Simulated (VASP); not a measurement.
# WS2 (P6_3/mmc) in VASP: relaxation of cell and atoms with PBEsol+D3(BJ)

Aim: the relaxation of cell and atoms of WS2 with PBEsol+D3(BJ).

All numbers are computed with VASP 6.6.1; they aren't measurements. Logs are shortened: lines on timing, memory, paths and dates and some standing lists are left out, and cuts for length are marked.

## (1) The cell of the first run

It takes space group P6_3/mmc (No. 194, hexagonal). Conventional cell: a = 3.115 Å, b = 3.115 Å, c = 11.776 Å, α = 90.00°, β = 90.00°, γ = 120.00°. Within 3.2 Å of W (site symmetry -6m2) lie 6 S at 2.39 Å and 6 W at 3.11 Å. Within 3.3 Å of S (site symmetry 3m) lie 3 W at 2.39 Å and 10 S at 3.11 to 3.28 Å.

## (2) Relaxation of cell and atoms, PBEsol+D3(BJ)

Input file INCAR:

```
  ALGO = Normal
  EDIFF = 1E-7
  EDIFFG = -0.002
  ENCUT = 600
  GGA = PS
  IBRION = 2
  ISIF = 3
  ISMEAR = 0
  IVDW = 12
  LASPH = True
  LCHARG = False
  LREAL = False
  LWAVE = False
  NELM = 80
  NSW = 100
  PREC = Accurate
  SIGMA = 0.02
```

Input file KPOINTS:

```
k-points
0
Gamma
  12 12 4
```

Input file POSCAR:

```
WS2
1.0
    3.1147586697      0.0000000029      0.0000000000
   -1.5573793373      2.6974601332      0.0000000000
    0.0000000000      0.0000000000     11.7761088768
W S
2 4
Direct
    0.6666666667      0.3333333333      0.2500000000
    0.3333333333      0.6666666667      0.7500000000
    0.6666666667      0.3333333333      0.6164944155
    0.3333333333      0.6666666667      0.3835055845
    0.6666666667      0.3333333333      0.8835055845
    0.3333333333      0.6666666667      0.1164944155
```

Potentials or basis: VASP PAW PBE potentials, release 64 (W_sv, S).

The run is started by

```sh
> cat potpaw_PBE.64/W_sv/POTCAR potpaw_PBE.64/S/POTCAR > POTCAR
> mpirun -np 1 vasp_std > vasp.out
```

OUTCAR:

```text
EDIFF = 1E-7
   EDIFFG = -0.002
   ENCUT = 600
   GGA = PS
   IBRION = 2
   ISIF = 3
   ISMEAR = 0
   IVDW = 12
   LASPH = True
   LREAL = False
   NELM = 80
   NSW = 100
   PREC = Accurate
 IVDW          = 12

 ion  position               nearest neighbor table
   1  0.667  0.333  0.250-   4 2.39   6 2.39   4 2.39   6 2.39   4 2.39   6 2.39
   2  0.333  0.667  0.750-   3 2.39   5 2.39   3 2.39   5 2.39   3 2.39   5 2.39
   3  0.667  0.333  0.616-   2 2.39   2 2.39   2 2.39
   4  0.333  0.667  0.384-   1 2.39   1 2.39   1 2.39
   5  0.667  0.333  0.884-   2 2.39   2 2.39   2 2.39
   6  0.333  0.667  0.116-   1 2.39   1 2.39   1 2.39

  LATTYP: Found a hexagonal cell.
 ALAT       =     3.1147586697
 C/A-ratio  =     3.7807451959

  Lattice vectors:

 A1 = (   3.1147586697,   0.0000000029,   0.0000000000)
 A2 = (  -1.5573793373,   2.6974601332,   0.0000000000)
 A3 = (   0.0000000000,   0.0000000000,  11.7761088768)

Analysis of symmetry for initial positions (statically):
=====================================================================
 Subroutine PRICEL returns:
 Original cell was already a primitive cell.

 Routine SETGRP: Setting up the symmetry group for a
 hexagonal supercell.

 Subroutine GETGRP returns: Found 24 space group operations
 (whereof 12 operations were pure point group operations)
 out of a pool of 24 trial point group operations.

The static configuration has the point symmetry D_3d.
 The point group associated with its full space group is D_6h.

Analysis of symmetry for dynamics (positions and initial velocities):
=====================================================================
 Subroutine PRICEL returns:
 Original cell was already a primitive cell.

 Routine SETGRP: Setting up the symmetry group for a
 hexagonal supercell.

 Subroutine GETGRP returns: Found 24 space group operations
 (whereof 12 operations were pure point group operations)
 out of a pool of 24 trial point group operations.

The dynamic configuration has the point symmetry D_3d.
 The point group associated with its full space group is D_6h.

 Subroutine INISYM returns: Found 24 space group operations
 (whereof 12 operations are pure point group operations),
 and found     1 'primitive' translations

----------------------------------------------------------------------------------------

                                     Primitive cell

  volume of cell :      98.9421

  direct lattice vectors                    reciprocal lattice vectors
     3.114758670  0.000000003  0.000000000     0.321052160  0.185359552  0.000000000
    -1.557379337  2.697460133  0.000000000    -0.000000000  0.370719102  0.000000000
     0.000000000  0.000000000 11.776108877     0.000000000  0.000000000  0.084917693

  length of vectors
     3.114758670  3.114758670 11.776108877     0.370719102  0.370719102  0.084917693

  position of ions in fractional coordinates (direct lattice)
     0.666666667  0.333333333  0.250000000
     0.333333333  0.666666667  0.750000000
     0.666666667  0.333333333  0.616494416
     0.333333333  0.666666667  0.383505584
     0.666666667  0.333333333  0.883505584
     0.333333333  0.666666667  0.116494416

  ion indices of the primitive-cell ions
   primitive index   ion index
                 1           1
                 2           2
                 3           3
                 4           4
                 5           5
                 6           6

----------------------------------------------------------------------------------------

 KPOINTS: k-points

Automatic generation of k-mesh.
 Grid dimensions read from file:
 generate k-points for:   12   12    4

 Generating k-lattice:

  Cartesian coordinates                     Fractional coordinates (reciprocal lattice)
     0.026754347  0.015446629  0.000000000     0.083333333  0.000000000  0.000000000
    -0.000000000  0.030893259  0.000000000     0.000000000  0.083333333  0.000000000
     0.000000000  0.000000000  0.021229423     0.000000000  0.000000000  0.250000000

  Length of vectors
     0.030893259  0.030893259  0.021229423

  Shift w.r.t. Gamma in fractional coordinates (k-lattice)
     0.000000000  0.000000000  0.000000000

 Subroutine IBZKPT returns following result:
 ===========================================

 Found     57 irreducible k-points:

 Following reciprocal coordinates:
            Coordinates               Weight
  0.000000  0.000000  0.000000      1.000000
  0.083333 -0.000000  0.000000      6.000000
  0.166667 -0.000000  0.000000      6.000000
  0.250000 -0.000000  0.000000      6.000000
  0.333333 -0.000000  0.000000      6.000000
  0.416667 -0.000000  0.000000      6.000000
[... 16 lines left out ...]
  0.250000 -0.000000  0.250000     12.000000
  0.333333 -0.000000  0.250000     12.000000
 [... further k-points ...]
   k-points           NKPTS =     57   k-points in BZ     NKDIM =     57   number of bands    NBANDS=     31
   number of dos      NEDOS =    301   number of ions     NIONS =      6
   total plane-waves  NPLWV =  75264
   dimension x,y,z NGX =    28 NGY =   28 NGZ =   96
   dimension x,y,z NGXF=    56 NGYF=   56 NGZF=  192
   ions per type =               2   4
   NGX,Y,Z   is equivalent  to a cutoff of  14.94, 14.94, 13.55 a.u.
   NGXF,Y,Z  is equivalent  to a cutoff of  29.89, 29.89, 27.11 a.u.
 SYSTEM =  unknown system
   PREC   = accura    normal or accurate (medium, high low for compatibility)
   ISTART =      0    job   : 0-new  1-cont  2-samecut
   ICHARG =      2    charge: 1-file 2-atom 10-const
   ISPIN  =      1    spin polarized calculation?
   LNONCOLLINEAR =      F non collinear calculations
   LSORBIT =      F    spin-orbit coupling
   LASPH  =      T    aspherical Exc in radial PAW
   ENCUT  =  600.0 eV  44.10 Ry    6.64 a.u.   6.22  6.22 23.52*2*pi/ulx,y,z
   NELM   =     80;   NELMIN=  2; NELMDL= -5     # of ELM steps
   EDIFF  = 0.1E-06   stopping-criterion for ELM
   LREAL  =      F    real-space projection
   EDIFFG = -.2E-02   stopping-criterion for IOM
   NSW    =    100    number of steps for IOM
   IBRION =      2    ionic relax: 0-MD 1-quasi-New 2-CG
   NFREE  =      1    steps in history (QN), initial steepest desc. (CG)
   ISIF   =      3    stress and relaxation
   ISYM   =      2    0-nonsym 1-usesym 2-fastsym
   POTIM  = 0.5000    time-step for ionic-motion
   TEBEG  =    0.0;   TEEND  =   0.0 temperature during run
   PSTRESS=    0.0 pullay stress
   NELECT =      52.0000    total number of electrons
   NUPDOWN=      -1.0000    fix difference up-down
   EMIN   =  10.00;   EMAX   =-10.00  energy-range for DOS
   EFERMI =   0.00;   METHOD = LEGACY
   ISMEAR =     0;   SIGMA  =   0.02  broadening in eV -4-tet -1-fermi 0-gaus
   EFERMI_NEDOS =   21; number of points for ismear=-14 and -15
   IALGO  =     38    algorithm
   IMIX   =      4    mixing-type and parameters
     AMIX     =   0.40;   BMIX     =  1.00
     AMIX_MAG =   1.60;   BMIX_MAG =  1.00
  volume/ion in A,a.u.               =      16.49       111.28
  Fermi-wavevector in a.u.,A,eV,Ry     =   1.321140  2.496593 23.747759  1.745411
  Thomas-Fermi vector in A             =   2.450915
   LORBIT       =      0    0 simple, 1 ext, 2 COOP (PROOUT), +10 PAW based schemes
   GGA     = PS    functional components
   LHFCALC =     F    Hartree Fock is set to
   AEXX    =    0.0000 exact exchange contribution
   IVDW    =    12    specifies the selected vdW correction
   LEPSILON=     F    determine dielectric tensor
   LRPA    =     F    only Hartree local field effects (RPA)
 conjugate gradient relaxation of ions
 non-spin polarized calculation
 Gauss-broadening in eV      SIGMA  =   0.02
  energy-cutoff  :      600.00
  volume of cell :       98.94
 maximum number of plane-waves:      3335
 NGX is ok and might be reduce to    28
   NGX = 13   NGY = 13   NGZ = 47

--------------------------------------- Ionic step        1  -------------------------------------------

 number of electron      52.0000003 magnetization

 Free energy of the ion-electron system (eV)
  ---------------------------------------------------
  ext. energy  EPLUGINS =         0.00000000
  ---------------------------------------------------
  free energy    TOTEN  =       -50.45055993 eV

  energy without entropy =      -50.45055993  energy(sigma->0) =      -50.45055993

------------------------ aborting loop because EDIFF is reached ----------------------------------------

 Edisp (eV)   -2.49657

 E8    (eV) :    -1.6201

  FORCE on cell =-STRESS in cart. coord.  units (eV):
  Direction    XX          YY          ZZ          XY          YZ          ZX
  --------------------------------------------------------------------------------------
  -------------------------------------------------------------------------------------
  Total       0.11510     0.11510     0.13837     0.00000    -0.00000    -0.00000
  in kB       1.86390     1.86390     2.24058     0.00000    -0.00000    -0.00000
  external pressure =        1.99 kB  Pullay stress =        0.00 kB
[... 69 lines left out ...]
  energy  without entropy=      -52.9467915025  energy(sigma->0) =      -52.94679150

--------------------------------------- Ionic step        3  -------------------------------------------

 number of electron      52.0000003 magnetization

 Free energy of the ion-electron system (eV)
  ---------------------------------------------------
  ext. energy  EPLUGINS =         0.00000000
  ---------------------------------------------------
  free energy    TOTEN  =       -50.45272803 eV

  energy without entropy =      -50.45272803  energy(sigma->0) =      -50.45272803

 E-fermi :   8.7718     XC(G=0): -11.5784

 val. band max:        8.4450125778   @ k =   0.0000   0.0000   0.0000
 cond. band min:       9.1278044317   @ k =   0.1667   0.1667   0.0000
 fundamental gap:      0.6827918539
 Fermi energy:         8.7717945426

 k-point     1 :       0.0000    0.0000    0.0000
  band No.  band energies     occupation
      1     -66.1950      2.00000
      2     -66.1949      2.00000
      3     -30.5006      2.00000
      4     -30.5005      2.00000
      5     -30.2727      2.00000
      6     -30.2727      2.00000
[... 805 lines left out ...]
     30      10.6507      0.00000
     31      11.3431      0.00000

 [... further k-points ...]

------------------------ aborting loop because EDIFF is reached ----------------------------------------

 Edisp (eV)   -2.49446

 E8    (eV) :    -1.6187

  FORCE on cell =-STRESS in cart. coord.  units (eV):
  Direction    XX          YY          ZZ          XY          YZ          ZX
  --------------------------------------------------------------------------------------
  -------------------------------------------------------------------------------------
  Total       0.01149     0.01149    -0.00204     0.00000    -0.00000     0.00000
  in kB       0.18591     0.18591    -0.03293     0.00000    -0.00000     0.00000
  external pressure =        0.11 kB  Pullay stress =        0.00 kB
[... 21 lines left out ...]
  FREE ENERGIE OF THE ION-ELECTRON SYSTEM (eV)
  ---------------------------------------------------
  free  energy   TOTEN  =       -52.9471902154 eV

  energy  without entropy=      -52.9471902154  energy(sigma->0) =      -52.94719022

 reached required accuracy - stopping structural energy minimisation
```

Run time: 16 min. Hardware: 1 thread of Intel Xeon 8259CL, shared host; peak memory 0.35 GiB.

What came out:

```yaml
Free_energy: -52.9472 eV
Relaxed_volume: 16.50 Å³/atom
Relaxed_cell: a = 3.116 Å, b = 3.116 Å, c = 11.780 Å, α = 90.00°, β = 90.00°, γ = 120.00°
Space_group_after_relaxing_to_0.1_Å: P6_3/mmc (No. 194)
Energy_gained_by_relaxing: 0.0 meV/atom
Ionic_steps: 3
Pressure_after_relaxing: 0.0 GPa
Band_gap_on_the_k_mesh: 0.68 eV (least direct gap 1.92 eV)
Dispersion_energy_per_atom: -0.416 eV
```

Final structure:
```
W S
1.0
     3.11556    0.00000    0.00000
    -1.55778    2.69816    0.00000
     0.00000    0.00000   11.77977
W S
2 4
Direct
  0.66667 0.33333 0.25000
  0.33333 0.66667 0.75000
  0.66667 0.33333 0.61647
  0.33333 0.66667 0.38353
  0.66667 0.33333 0.88353
  0.33333 0.66667 0.11647
```

Caveat: the PAW data sets were made with another functional, which shifts forces and pressure a little; spin-orbit coupling is left out, which moves the levels of the heavy elements. A k mesh can miss the band edges.
